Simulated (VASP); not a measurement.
# C (Fd-3m) in VASP: further runs, part 3 of 3

VASP 6.6.1.

**5. Electric field gradients, PBE**

This run uses another cell than the first one, of 5.36 Å³/atom, 0.941 times its volume.

INCAR

```
SYSTEM = C
PREC = Accurate
ENCUT = 520
EDIFF = 1E-8
ISMEAR = -1
SIGMA = 0.05
LREAL = .False.
LASPH = .True.
NELM = 120
ALGO = Normal
ISIF = 2
LWAVE = .False.
LCHARG = .False.
GGA = PE
LEFG = .True.
NBANDS = 11
GGA_COMPAT = .False.
```

KPOINTS

```
regular mesh
0
Gamma
  13 13 13
  0 0 0
```

POSCAR

```
C
1.0
    0.0000000000      1.7496388882      1.7496388882
    1.7496388882      0.0000000000      1.7496388882
    1.7496388882      1.7496388882      0.0000000000
C
2
Direct
    0.0000000000      0.0000000000      0.0000000000
    0.2500000000      0.2500000000      0.2500000000
```

Potentials or basis: VASP PAW PBE potentials, release 64 (C).

On the command line:

```
> cat potpaw_PBE.64/C/POTCAR > POTCAR
> mpirun -np 1 vasp_std > vasp.out
```

OUTCAR:

```text
SYSTEM = C
   PREC = Accurate
   ENCUT = 520
   EDIFF = 1E-8
   ISMEAR = -1
   LREAL = .False.
   LASPH = .True.
   NELM = 120
   ISIF = 2
   GGA = PE

 ion  position               nearest neighbor table
   1  0.000  0.000  0.000-   2 1.52   2 1.52   2 1.52   2 1.52
   2  0.250  0.250  0.250-   1 1.52   1 1.52   1 1.52   1 1.52

  LATTYP: Found a face centered cubic cell.
 ALAT       =     3.4992777764

  Lattice vectors:

 A1 = (   0.0000000000,   1.7496388882,   1.7496388882)
[... 550 lines left out ...]
  ---------------------------------------------------
  free  energy   TOTEN  =       -18.1214467922 eV

  energy  without entropy=      -18.1214467921  energy(sigma->0) =      -18.12144679

 Electric field gradients (V/A^2)
---------------------------------------------------------------------
 ion       V_xx      V_yy      V_zz      V_xy      V_xz      V_yz
---------------------------------------------------------------------
   1       0.000     0.000     0.000     0.000     0.000     0.000
   2       0.000     0.000    -0.000     0.000     0.000     0.000
---------------------------------------------------------------------

 Electric field gradients after diagonalization (V/A^2)
 (convention: |V_zz| > |V_xx| > |V_yy|)
----------------------------------------------------------------------
 ion       V_xx      V_yy      V_zz     asymmetry (V_yy - V_xx)/ V_zz
----------------------------------------------------------------------
   1      -0.000    -0.000     0.001       0.000
   2      -0.000    -0.000     0.001       0.000
----------------------------------------------------------------------

           NMR quadrupolar parameters

 Cq : quadrupolar parameter    Cq=e*Q*V_zz/h
 eta: asymmetry parameters     (V_yy - V_xx)/ V_zz
 Q  : nuclear electric quadrupole moment in mb (millibarn)
----------------------------------------------------------------------
 ion       Cq(MHz)       eta       Q (mb)
----------------------------------------------------------------------
   1       0.000       0.000       1.000
   2       0.000       0.000       1.000
----------------------------------------------------------------------
```

OSZICAR:

```text
N       E                     dE             d eps       ncg     rms          rms(c)
DAV:   1     0.933039458362E+00    0.93304E+00   -0.48986E+03  1899   0.724E+02
DAV:   2    -0.185062869150E+02   -0.19439E+02   -0.18760E+02  2407   0.127E+02
DAV:   3    -0.188764508275E+02   -0.37016E+00   -0.36934E+00  2192   0.135E+01
DAV:   4    -0.188770574197E+02   -0.60659E-03   -0.60658E-03  1965   0.639E-01
DAV:   5    -0.188770580685E+02   -0.64882E-06   -0.64867E-06  2147   0.202E-02    0.598E+00
DAV:   6    -0.183099994990E+02    0.56706E+00   -0.29609E-01  1893   0.388E+00    0.358E+00
DAV:   7    -0.181194245384E+02    0.19057E+00   -0.35651E-01  2004   0.431E+00    0.854E-01
DAV:   8    -0.181213904509E+02   -0.19659E-02   -0.95923E-03  1950   0.745E-01    0.455E-02
DAV:   9    -0.181214259999E+02   -0.35549E-04   -0.61422E-05  2185   0.632E-02    0.258E-02
DAV:  10    -0.181214467353E+02   -0.20735E-04   -0.14605E-05  1988   0.343E-02    0.542E-03
DAV:  11    -0.181214468385E+02   -0.10318E-06   -0.25045E-07  2269   0.462E-03    0.500E-04
DAV:  12    -0.181214468002E+02    0.38261E-07   -0.15048E-08  2016   0.124E-03    0.246E-04
DAV:  13    -0.181214467922E+02    0.79929E-08   -0.52312E-10  1053   0.190E-04
   1 F= -.18121447E+02 E0= -.18121447E+02  d E =-.841167E-10
```

Wall time 11 s (1 thread of Intel Xeon 6975P-C, shared host); peak memory 0.12 GiB.

What came out:

- Free energy: -18.1214 eV
- Pressure: 30.7 GPa
- Band gap on the k mesh: 4.27 eV, indirect (least direct gap 5.75 eV)

Caveat: without QUAD_EFG the Cq values of the log hold for a quadrupole moment of 1 mb, not for the nuclei.

**6. Electric field gradients, PBE**

INCAR

```
PREC     = Accurate       # precision mode
ENCUT    = 520            # plane-wave cutoff, eV
EDIFF    = 1E-8           # SCF threshold, eV
ISMEAR   = -1             # smearing method
SIGMA    = 0.05           # smearing width, eV
LREAL    = F              # projectors in reciprocal space
LASPH    = T              # aspherical terms in the spheres
NELM     = 120            # most SCF steps
ALGO     = Normal         # electronic algorithm
ISIF     = 2              # what is computed and relaxed
LWAVE    = F              # write WAVECAR
LCHARG   = F              # write CHGCAR
GGA      = PE             # functional
LEFG     = T            
NBANDS   = 11             # bands
GGA_COMPAT= F
```

KPOINTS

```
regular mesh
0
Gamma
  13 13 13
```

POSCAR

```
C
1.0
    0.0000000000      1.7857835701      1.7857835701
    1.7857835701      0.0000000000      1.7857835701
    1.7857835701      1.7857835701      0.0000000000
C
2
Direct
    0.0000000000      0.0000000000      0.0000000000
    0.2500000000      0.2500000000      0.2500000000
```

Potentials or basis: VASP PAW PBE potentials, release 64 (C).

On the command line:

```
> cat potpaw_PBE.64/C/POTCAR > POTCAR
> mpirun -np 1 vasp_std > vasp.out
```

OUTCAR:

```text
PREC = Accurate
   ENCUT = 520
   EDIFF = 1E-8
   ISMEAR = -1
   LREAL = F
   LASPH = T
   NELM = 120
   ISIF = 2
   GGA = PE

 ion  position               nearest neighbor table
   1  0.000  0.000  0.000-   2 1.55   2 1.55   2 1.55   2 1.55
   2  0.250  0.250  0.250-   1 1.55   1 1.55   1 1.55   1 1.55

  LATTYP: Found a face centered cubic cell.
 ALAT       =     3.5715671402

  Lattice vectors:

 A1 = (   0.0000000000,   1.7857835701,   1.7857835701)
 A2 = (   1.7857835701,   0.0000000000,   1.7857835701)
 A3 = (   1.7857835701,   1.7857835701,   0.0000000000)

[... 548 lines left out ...]
  free  energy   TOTEN  =       -18.1857836631 eV

  energy  without entropy=      -18.1857836631  energy(sigma->0) =      -18.18578366

 Electric field gradients (V/A^2)
---------------------------------------------------------------------
 ion       V_xx      V_yy      V_zz      V_xy      V_xz      V_yz
---------------------------------------------------------------------
   1       0.000    -0.000    -0.000    -0.000    -0.000    -0.000
   2      -0.000    -0.000    -0.000    -0.000    -0.000    -0.000
---------------------------------------------------------------------

 Electric field gradients after diagonalization (V/A^2)
 (convention: |V_zz| > |V_xx| > |V_yy|)
----------------------------------------------------------------------
 ion       V_xx      V_yy      V_zz     asymmetry (V_yy - V_xx)/ V_zz
----------------------------------------------------------------------
   1       0.000     0.000    -0.000       0.000
   2       0.000     0.000    -0.000       0.000
----------------------------------------------------------------------

           NMR quadrupolar parameters

 Cq : quadrupolar parameter    Cq=e*Q*V_zz/h
 eta: asymmetry parameters     (V_yy - V_xx)/ V_zz
 Q  : nuclear electric quadrupole moment in mb (millibarn)
----------------------------------------------------------------------
 ion       Cq(MHz)       eta       Q (mb)
----------------------------------------------------------------------
   1      -0.000       0.000       1.000
   2      -0.000       0.000       1.000
----------------------------------------------------------------------
```

Run time: 10 s. Hardware: 1 thread of Intel Xeon 6975P-C, shared host; peak memory 0.12 GiB.

Results:

- Free energy: -18.1858 eV
- Pressure: 0.7 GPa
- Band gap on the k mesh: 4.13 eV, indirect (least direct gap 5.58 eV)

Caveat: without QUAD_EFG the Cq values of the log hold for a quadrupole moment of 1 mb, not for the nuclei.

**7. The runs side by side**

```csv
level,potentials or basis,cell,cutoff (eV),second run,gap on the mesh (eV),pressure (GPa)
PBE,"VASP PAW PBE potentials, release 64 (C)","a = 2.525 Å, angles 60.0°, 2 atoms",520,-,4.13,0.7
PBEsol,"VASP PAW PBE potentials, release 64 (C_h)","a = 2.525 Å, angles 60.0°, 2 atoms",910,hard_potentials,4.01,-6.6
PBE,"VASP PAW PBE potentials, release 64 (C)","a = 2.500 Å, angles 60.0°, 2 atoms",520,-,4.20,14.7
PBE,"VASP PAW PBE potentials, release 64 (C)","a = 2.474 Å, angles 60.0°, 2 atoms",520,-,4.27,30.7
```

Alike in all rows: task electric field gradients; no spin polarisation; k mesh 13 × 13 × 13; smearing fermi-dirac 0.05 eV.

Caveats: the cutoff is under 1.25 times the usual one of these potentials, so pressure, stress and relaxed cells hold a basis-set (Pulay) error (some runs); the PAW data sets were made with another functional, which shifts forces and pressure a little (some runs).

Absolute energies hang on the potentials; compare differences alone.
